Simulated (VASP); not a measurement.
# BaSrAl4 (F-43m) in VASP: notebook

BaSrAl4 is run at these levels: PBE; tasks: single point.

Everything below comes from runs of VASP 6.6.1. Logs are shortened: lines on timing, memory, paths and dates and some standing lists are left out, and cuts for length are marked.

## 1. The cell of the first run

It takes space group F-43m (No. 216, cubic). The conventional cell has a = 8.229 Å, b = 8.229 Å, c = 8.229 Å, α = 90.00°, β = 90.00°, γ = 90.00°. Ba (site symmetry -43m) has 12 Al at 3.41 Å and 4 Sr at 3.56 Å within 4.5 Å. Within 4.5 Å of Sr (site symmetry -43m) lie 12 Al at 3.41 Å and 4 Ba at 3.56 Å. Within 3.8 Å of Al (site symmetry 3m) lie 6 Al at 2.91 Å and 3 Sr at 3.41 Å and 3 Ba at 3.41 Å.

The cell was generated, and may not be a known phase.

## 2. Single point, PBE

Contents of INCAR:

```
SYSTEM = BaSrAl4
ALGO = Normal
EDIFF = 1E-7
ENCUT = 520
GGA = PE
ISIF = 2
ISMEAR = 0
LASPH = .TRUE.
LCHARG = .FALSE.
LREAL = .FALSE.
LWAVE = .FALSE.
NBANDS = 25
NELM = 100
PREC = Accurate
SIGMA = 0.1
```

Contents of KPOINTS:

```
k-points
0
G
  4 4 4
  0 0 0
```

Contents of POSCAR:

```
BaSrAl4
1.0
    0.0000000000      4.1143332000      4.1143332000
    4.1143332000      0.0000000000      4.1143332000
    4.1143332000      4.1143332000      0.0000000000
Ba Sr Al
1 1 4
Direct
    0.0000000000      0.0000000000      0.0000000000
    0.7500000000      0.7500000000      0.7500000000
    0.8747170300      0.3750943200      0.3750943200
    0.3750943200      0.3750943200      0.3750943200
    0.3750943200      0.8747170300      0.3750943200
    0.3750943200      0.3750943200      0.8747170300
```

Potentials or basis: VASP PAW PBE potentials, release 64 (Ba_sv, Sr_sv, Al).

The run is started by

```console
$ cat potpaw_PBE.64/Ba_sv/POTCAR potpaw_PBE.64/Sr_sv/POTCAR potpaw_PBE.64/Al/POTCAR > POTCAR
$ mpirun -np 1 vasp_std > vasp.out
```

OUTCAR:

```text
SYSTEM = BaSrAl4
   EDIFF = 1E-7
   ENCUT = 520
   GGA = PE
   ISIF = 2
   ISMEAR = 0
   LASPH = .TRUE.
   LREAL = .FALSE.
   NELM = 100
   PREC = Accurate

 ion  position               nearest neighbor table
   1  0.000  0.000  0.000-   3 3.41   5 3.41   6 3.41   4 3.41   4 3.41   4 3.41   3 3.41   3 3.41
                             6 3.41   5 3.41   5 3.41   6 3.41   2 3.56   2 3.56   2 3.56   2 3.56
   2  0.750  0.750  0.750-   5 3.41   6 3.41   3 3.41   6 3.41   3 3.41   5 3.41   4 3.41   4 3.41
                             4 3.41   3 3.41   5 3.41   6 3.41   1 3.56   1 3.56   1 3.56   1 3.56
   3  0.875  0.375  0.375-   4 2.91   5 2.91   6 2.91   4 2.91   6 2.91   5 2.91   2 3.41   2 3.41
                             2 3.41   1 3.41   1 3.41   1 3.41
   4  0.375  0.375  0.375-   3 2.91   5 2.91   6 2.91   6 2.91   5 2.91   3 2.91   2 3.41   2 3.41
                             2 3.41   1 3.41   1 3.41   1 3.41
   5  0.375  0.875  0.375-   3 2.91   4 2.91   6 2.91   6 2.91   4 2.91   3 2.91   2 3.41   2 3.41
                             2 3.41   1 3.41   1 3.41   1 3.41
   6  0.375  0.375  0.875-   3 2.91   4 2.91   5 2.91   4 2.91   5 2.91   3 2.91   2 3.41   2 3.41
                             2 3.41   1 3.41   1 3.41   1 3.41

  LATTYP: Found a face centered cubic cell.
 ALAT       =     8.2286664000

  Lattice vectors:

 A1 = (   0.0000000000,   4.1143332000,   4.1143332000)
 A2 = (   4.1143332000,   0.0000000000,   4.1143332000)
 A3 = (   4.1143332000,   4.1143332000,   0.0000000000)

Analysis of symmetry for initial positions (statically):
=====================================================================
 Subroutine PRICEL returns:
 Original cell was already a primitive cell.

 Routine SETGRP: Setting up the symmetry group for a
 face centered cubic supercell.

 Subroutine GETGRP returns: Found 24 space group operations
 (whereof 24 operations were pure point group operations)
 out of a pool of 48 trial point group operations.

The static configuration has the point symmetry T_d .

Analysis of symmetry for dynamics (positions and initial velocities):
=====================================================================
 Subroutine PRICEL returns:
 Original cell was already a primitive cell.

 Routine SETGRP: Setting up the symmetry group for a
 face centered cubic supercell.

 Subroutine GETGRP returns: Found 24 space group operations
 (whereof 24 operations were pure point group operations)
 out of a pool of 48 trial point group operations.

The dynamic configuration has the point symmetry T_d .

[... 92 lines left out ...]
   NSW    =      0    number of steps for IOM
   IBRION =     -1    ionic relax: 0-MD 1-quasi-New 2-CG
   NFREE  =      0    steps in history (QN), initial steepest desc. (CG)
   ISIF   =      2    stress and relaxation
   ISYM   =      2    0-nonsym 1-usesym 2-fastsym
   POTIM  = 0.5000    time-step for ionic-motion
   TEBEG  =    0.0;   TEEND  =   0.0 temperature during run
   PSTRESS=    0.0 pullay stress
   NELECT =      32.0000    total number of electrons
   NUPDOWN=      -1.0000    fix difference up-down
   EMIN   =  10.00;   EMAX   =-10.00  energy-range for DOS
   EFERMI =   0.00;   METHOD = LEGACY
   ISMEAR =     0;   SIGMA  =   0.10  broadening in eV -4-tet -1-fermi 0-gaus
   EFERMI_NEDOS =   21; number of points for ismear=-14 and -15
   IALGO  =     38    algorithm
   IMIX   =      4    mixing-type and parameters
     AMIX     =   0.40;   BMIX     =  1.00
     AMIX_MAG =   1.60;   BMIX_MAG =  1.00
  volume/ion in A,a.u.               =      23.22       156.67
  Fermi-wavevector in a.u.,A,eV,Ry     =   1.002648  1.894731 13.677991  1.005304
  Thomas-Fermi vector in A             =   2.135149
   LORBIT       =      0    0 simple, 1 ext, 2 COOP (PROOUT), +10 PAW based schemes
   GGA     = PE    functional components
   LHFCALC =     F    Hartree Fock is set to
   AEXX    =    0.0000 exact exchange contribution
   IVDW    =     0    specifies the selected vdW correction
   LEPSILON=     F    determine dielectric tensor
   LRPA    =     F    only Hartree local field effects (RPA)
 non-spin polarized calculation
 Gauss-broadening in eV      SIGMA  =   0.10
  energy-cutoff  :      520.00
  volume of cell :      139.29
 maximum number of plane-waves:      3812
 NGX is ok and might be reduce to    48

 number of electron      32.0000000 magnetization

 Free energy of the ion-electron system (eV)
  ---------------------------------------------------
  ext. energy  EPLUGINS =         0.00000000
  ---------------------------------------------------
  free energy    TOTEN  =       -19.76188001 eV

  energy without entropy =      -19.72891777  energy(sigma->0) =      -19.74539889

 E-fermi :   4.9083     XC(G=0):  -9.6442

 val. band max:        4.8448118435   @ k =   0.5000   0.2500   0.0000
 cond. band min:       4.9535765437   @ k =   0.2500   0.0000   0.0000
 fundamental gap:      0.1087647002
 Fermi energy:         4.9083299740

 k-point     1 :       0.0000    0.0000    0.0000
  band No.  band energies     occupation
      1     -30.0164      2.00000
      2     -22.2588      2.00000
      3     -12.1543      2.00000
      4     -12.1543      2.00000
      5     -12.1543      2.00000
      6      -7.7165      2.00000
[... 213 lines left out ...]
     24       8.5963      0.00000
     25       9.7677      0.00000

------------------------ aborting loop because EDIFF is reached ----------------------------------------

  FORCE on cell =-STRESS in cart. coord.  units (eV):
  Direction    XX          YY          ZZ          XY          YZ          ZX
  --------------------------------------------------------------------------------------
  -------------------------------------------------------------------------------------
  Total        3.1441483      3.1441483      3.1441483      0.0000000      0.0000000      0.0000000
  in kB       36.1647303     36.1647303     36.1647303      0.0000000      0.0000000      0.0000000
  external PRESSURE =      36.1647303 kB  Pullay stress =       0.0000000 kB

 VOLUME and BASIS-vectors are now :
 -----------------------------------------------------------------------------
  energy-cutoff  :      520.00
  volume of cell :      139.29
      direct lattice vectors                 reciprocal lattice vectors
     0.000000000  4.114333200  4.114333200    -0.121526375  0.121526375  0.121526375
     4.114333200  0.000000000  4.114333200     0.121526375 -0.121526375  0.121526375
     4.114333200  4.114333200  0.000000000     0.121526375  0.121526375 -0.121526375

 POSITION                                       TOTAL-FORCE (eV/Angst)
 -----------------------------------------------------------------------------------
      0.00000      0.00000      0.00000         0.000000     -0.000000     -0.000000
      6.17150      6.17150      6.17150         0.000000     -0.000000     -0.000000
      3.08653      5.14214      5.14214         0.005916     -0.005916     -0.005916
      3.08653      3.08653      3.08653         0.005916      0.005916      0.005916
      5.14214      3.08653      5.14214        -0.005916      0.005916     -0.005916
      5.14214      5.14214      3.08653        -0.005916     -0.005916      0.005916
 -----------------------------------------------------------------------------------
    total drift:                               -0.000003     -0.000003     -0.000003

  FREE ENERGIE OF THE ION-ELECTRON SYSTEM (eV)
  ---------------------------------------------------
  free  energy   TOTEN  =       -19.7618800086 eV

  energy  without entropy=      -19.7289177654  energy(sigma->0) =      -19.74539889
```

OSZICAR:

```text
N       E                     dE             d eps       ncg     rms          rms(c)
DAV:   1     0.139599634628E+03    0.13960E+03   -0.13213E+04   400   0.110E+03
DAV:   2    -0.889573211157E+01   -0.14850E+03   -0.14055E+03   522   0.203E+02
DAV:   3    -0.194963610198E+02   -0.10601E+02   -0.10509E+02   604   0.469E+01
DAV:   4    -0.198861566195E+02   -0.38980E+00   -0.38943E+00   566   0.737E+00
DAV:   5    -0.198959313600E+02   -0.97747E-02   -0.97723E-02   575   0.104E+00    0.192E+01
DAV:   6    -0.198082667142E+02    0.87665E-01   -0.53346E-02   575   0.139E+00    0.113E+01
DAV:   7    -0.197608921075E+02    0.47375E-01   -0.11303E-01   632   0.203E+00    0.441E-01
DAV:   8    -0.197617469059E+02   -0.85480E-03   -0.91416E-03   544   0.420E-01    0.364E-01
DAV:   9    -0.197618730609E+02   -0.12616E-03   -0.49268E-04   543   0.119E-01    0.168E-01
DAV:  10    -0.197618807282E+02   -0.76673E-05   -0.72781E-05   575   0.481E-02    0.419E-02
DAV:  11    -0.197618799243E+02    0.80386E-06   -0.17986E-05   607   0.200E-02    0.626E-03
DAV:  12    -0.197618803936E+02   -0.46921E-06   -0.10533E-06   477   0.512E-03    0.359E-03
DAV:  13    -0.197618802624E+02    0.13117E-06   -0.13111E-07   373   0.200E-03    0.443E-03
DAV:  14    -0.197618800290E+02    0.23339E-06   -0.49969E-08   300   0.123E-03    0.367E-04
DAV:  15    -0.197618800086E+02    0.20351E-07   -0.12133E-08   242   0.557E-04
   1 F= -.19761880E+02 E0= -.19745399E+02  d E =-.329622E-01
```

stdout:

```text
POSCAR found type information on POSCAR BaSrAl
 POSCAR found :  3 types and       6 ions
 scaLAPACK will be used
 LDA part: xc-table for (Slater+PW92), standard interpolation
 POSCAR, INCAR and KPOINTS ok, starting setup
 FFT: planning ... GRIDC
 FFT: planning ... GRID_SOFT
 FFT: planning ... GRID
 WAVECAR not read
 entering main loop
```

It took 46 s on 1 thread of Intel Xeon Platinum 8259CL at 2.50GHz (Skylake/Cascade Lake), shared host; peak memory 0.32 GiB.

Results:

```yaml
Free_energy: -19.7619 eV
Pressure: 3.6 GPa
Largest_force: 0.010 eV/Å
Band_gap_on_the_k_mesh: zero (bands 16 and 17 overlap by 2.32 eV)
```

Forces on the atoms (eV/Å):
```
Ba   0.000  0.000  0.000
Sr   0.000  0.000  0.000
Al   0.006 -0.006 -0.006
Al   0.006  0.006  0.006
Al  -0.006  0.006 -0.006
Al  -0.006 -0.006  0.006
```

Levels at points of the mesh, in eV from the Fermi level:
| k point | band 13 | band 14 | band 15 | band 16 | band 17 | band 18 | band 19 | band 20 |
| --- | --- | --- | --- | --- | --- | --- | --- | --- |
| (0.00, 0.00, 0.00) | -2.36 | -1.37 | -1.37 | -1.37 | -1.33 | -1.33 | 2.05 | 4.17 |
| (0.50, 0.00, 0.00) | -2.31 | -0.81 | -0.81 | 0.99 | 0.99 | 1.21 | 2.57 | 2.57 |
| (0.50, 0.50, 0.00) | -2.21 | -1.81 | 0.58 | 0.83 | 1.52 | 1.54 | 1.54 | 1.58 |

Caveat: the cell stands under pressure; spin-orbit coupling is left out, which moves the levels of the heavy elements.

## 3. Single point, PBE

This run uses another cell than the first one, of 24.74 Å³/atom.

Contents of INCAR:

```
  PREC = Accurate
  ENCUT = 520
  EDIFF = 1E-6
  ISMEAR = 0
  SIGMA = 0.1
  LREAL = F
  LASPH = T
  NELM = 100
  ALGO = Fast
  ISIF = 2
  LWAVE = F
  LCHARG = T
  GGA = PE
  LELF = T
  LVHAR = T
  NBANDS = 25
```

Contents of KPOINTS:

```
regular mesh
0
Gamma
  8 8 8
```

Contents of POSCAR:

```
BaSrAl4
1.0
    0.0000000000      4.2025684700      4.2025684700
    4.2025684700      0.0000000000      4.2025684700
    4.2025684700      4.2025684700      0.0000000000
Ba Sr Al
1 1 4
Direct
    0.0000000000      0.0000000000      0.0000000000
    0.7500000000      0.7500000000      0.7500000000
    0.8750711865      0.3749762712      0.3749762712
    0.3749762712      0.3749762712      0.3749762712
    0.3749762712      0.8750711865      0.3749762712
    0.3749762712      0.3749762712      0.8750711865
```

Potentials or basis: VASP PAW PBE potentials, release 64 (Ba_sv, Sr_sv, Al).

The run is started by

```console
$ cat potpaw_PBE.64/Ba_sv/POTCAR potpaw_PBE.64/Sr_sv/POTCAR potpaw_PBE.64/Al/POTCAR > POTCAR
$ mpirun -np 1 vasp_std > vasp.out
```

It took 4.3 min on 1 thread of Intel Xeon Platinum 8259CL at 2.50GHz (Skylake/Cascade Lake), shared host; peak memory 0.39 GiB.

The run converged. Its results:

```yaml
Free_energy: -19.8176 eV
Pressure: 0.2 GPa
Largest_force: 0.005 eV/Å
Band_gap_on_the_k_mesh: zero (bands 16 and 17 overlap by 2.15 eV)
```

Forces on the atoms (eV/Å):
```
Ba   0.000  0.000  0.000
Sr   0.000  0.000  0.000
Al   0.003 -0.003 -0.003
Al   0.003  0.003  0.003
Al  -0.003  0.003 -0.003
Al  -0.003 -0.003  0.003
```

Levels at points of the mesh, in eV from the Fermi level:
| k point | band 14 | band 15 | band 16 | band 17 | band 18 | band 19 |
| --- | --- | --- | --- | --- | --- | --- |
| (0.00, 0.00, 0.00) | -1.62 | -1.62 | -1.62 | -1.49 | -1.49 | 1.61 |
| (0.50, 0.00, 0.00) | -1.06 | -1.06 | 0.66 | 0.66 | 0.89 | 2.11 |
| (0.50, 0.50, 0.00) | -2.05 | 0.34 | 0.57 | 1.24 | 1.24 | 1.24 |

Caveat: spin-orbit coupling is left out, which moves the levels of the heavy elements.

(Part 1 of 2 ends here.)

The gap in the log of VASP goes by the Fermi energy; the results here count the filled bands.